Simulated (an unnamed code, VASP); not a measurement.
## One calculation of K, two programs

```
K
1.0
     2.34356   -4.09407    0.00000
     2.34356    4.09407    0.00000
     0.00000    0.00000    7.59077
K
2
Cartesian
  2.3436 -2.7424 5.6931
  2.3436 2.7424 1.8977
```

Alike in both runs: functional PBEsol; k mesh 10 × 10 × 6; occupations gaussian, width 0.1 eV; no spin polarisation.

The unnamed code relaxed the structure, and its values are those at the end. VASP's run is a single point on that final structure, the one shown.

|  | VASP | unnamed code |
| --- | --- | --- |
| version | VASP 6.6.1 | unnamed code |
| potentials or method | VASP PAW PBE potentials, release 64 (K_sv) | scalar-relativistic, plane waves, PAW |
| plane-wave cutoff (eV) | 520 | 420 |
| valence electrons in the cell | 18 | 18 |

```csv
,VASP,unnamed code,unnamed code less VASP
gap on the k mesh at the Fermi level (eV),none,none,-
pressure (GPa),-0.1,-0.1,+0.01
```

VASP's potentials were made for PBE, not for PBEsol. A gap of «none» marks a metal or a gap that the smearing closes.
